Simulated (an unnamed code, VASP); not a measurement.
# Cd4SbO: VASP beside the unnamed code

INCAR

```
PREC = Accurate
ENCUT = 600
EDIFF = 1E-6
ISMEAR = 0
SIGMA = 0.1
LREAL = F
LASPH = T
NELM = 100
ALGO = Normal
ISIF = 3
LWAVE = F
LCHARG = F
GGA = PE
IBRION = 2
NSW = 100
EDIFFG = -0.01
```

The input KPOINTS:

```
regular mesh
0
Gamma
  8 8 8
```

POSCAR

```
Cd4SbO
1.0
    0.0000000000      4.4805887749      4.4805887749
    4.4805887749      0.0000000000      4.4805887749
    4.4805887749      4.4805887749      0.0000000000
Cd Sb O
4 1 1
Direct
    0.8880217307      0.3359348078      0.8880217307
    0.8880217307      0.8880217307      0.8880217307
    0.3359348078      0.8880217307      0.8880217307
    0.8880217307      0.8880217307      0.3359348078
    0.2500000000      0.2500000000      0.2500000000
    0.7500000000      0.7500000000      0.7500000000
```

Input for the unnamed code:

```yaml
crystal:
  lattice:
    - [0.0, 4.4805887749, 4.4805887749]
    - [4.4805887749, 0.0, 4.4805887749]
    - [4.4805887749, 4.4805887749, 0.0]
  atoms:
    - { symbol: Cd, position: [0.8880217307, 0.3359348078, 0.8880217307] }
    - { symbol: Cd, position: [0.8880217307, 0.8880217307, 0.8880217307] }
    - { symbol: Cd, position: [0.3359348078, 0.8880217307, 0.8880217307] }
    - { symbol: Cd, position: [0.8880217307, 0.8880217307, 0.3359348078] }
    - { symbol: Sb, position: [0.25, 0.25, 0.25] }
    - { symbol: O, position: [0.75, 0.75, 0.75] }
basis:
  ecutwfc: 420
kpoints:
  mp_grid: { grid: [8, 8, 8] }
hamiltonian:
  xc: pbe
scf:
  occupations: { method: gaussian, width: 0.1 }
output:
  forces: true
  stress: true
  eigenvalues: true
relax:
  adjacent_minimum: "off"
  f_tol: 0.01
  max_steps: 80
  cell: { stress_tol: 0.05 }
```

Alike in both runs: task relaxation of cell and atoms; functional PBE; k mesh 8 × 8 × 8; occupations gaussian, width 0.1 eV; no spin polarisation.

```csv
,VASP,unnamed code
version,VASP 6.6.1,unnamed code
potentials or method,"VASP PAW PBE potentials, release 64 (Cd, Sb, O)","scalar-relativistic, plane waves, PAW"
plane-wave cutoff (eV),600,420
valence electrons in the cell,59,101
```

|  | VASP | unnamed code | unnamed code less VASP |
| --- | --- | --- | --- |
| gap on the k mesh at the Fermi level, each at its own relaxed structure (eV) | none | none | - |
| relaxed volume (Å³/atom) | 30.42 | 30.18 | -0.246 |
| relaxed length of the cell vector where the two differ most in proportion (Å) | 6.367 | 6.350 | -0.0172 |

A gap of «none» marks a metal or a gap that the smearing closes. VASP's potentials hold 59 valence electrons a cell and the unnamed code's 101, so a difference there can come from the potentials and not from the codes.

Spin-orbit coupling is off throughout.

Cost of the runs:

- unnamed code: 124 s of wall time on 1 thread of an Intel Xeon at 2.7 GHz, started by `dft run input.yaml --threads 1 --pin off --max-ram 2560MiB --backend cpu --events-out ev --progress --plain --runs-dir out`.

Each run was timed once on a shared host, so it is rough. The unnamed code's time covers its whole relaxation, of 5 steps. The unnamed code was a development build. These times show the scale of the cost.
